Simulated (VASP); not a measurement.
**Mg5Sn: single point with PBEsol**

The system is Mg5Sn.

```
Mg Sn
1.0
     3.24863    0.00000    0.00000
    -1.62431    2.81339    0.00000
     0.00000    0.00000   15.48856
Mg Sn
5 1
Direct
  0.00000 0.00000 0.16413
  0.00000 0.00000 0.83587
  0.66667 0.33333 0.33391
  0.66667 0.33333 0.66609
  0.00000 0.00000 0.50000
  0.66667 0.33333 0.00000
```

```json
{
 "Program": "VASP 6.6.1",
 "Task": "single point",
 "Functional": "PBEsol",
 "Potentials or basis": "VASP PAW PBE potentials, release 64 (Mg, Sn_d)",
 "Cutoff": "600 eV",
 "k mesh": "3 × 3 × 1",
 "Occupations": "methfessel-paxton, width 0.15 eV",
 "Spin": "no spin polarisation"
}
```

| Property | Result |
| --- | --- |
| Pressure | -0.7 GPa |
| Largest force | 0.765 eV/Å |
| Band gap on the k mesh | zero (bands 12 and 13 overlap by 0.15 eV) |

Forces on the atoms (eV/Å):
```
Mg   0.000  0.000 -0.765
Mg   0.000  0.000  0.765
Mg   0.000  0.000  0.024
Mg   0.000  0.000 -0.024
Mg   0.000  0.000  0.000
Sn   0.000  0.000  0.000
```

Stress tensor (GPa, compression positive):
```
  4.14   0.00   0.00
  0.00   4.14   0.00
  0.00   0.00 -10.46
```

Levels at points of the mesh, in eV from the Fermi level:
| k point | band 10 | band 11 | band 12 | band 13 | band 14 | band 15 |
| --- | --- | --- | --- | --- | --- | --- |
| (0.00, 0.00, 0.00) | -4.63 | -1.96 | -1.43 | 2.34 | 2.68 | 7.45 |

Run time: 65 s on 1 thread of Intel Xeon 8259CL, on a shared host, peak memory 0.29 GiB.

Caveat: the k points lie up to 0.74 Å⁻¹ apart; the PAW data sets were made with another functional, which shifts forces and pressure a little; spin-orbit coupling is left out, which moves the levels of the heavy elements.
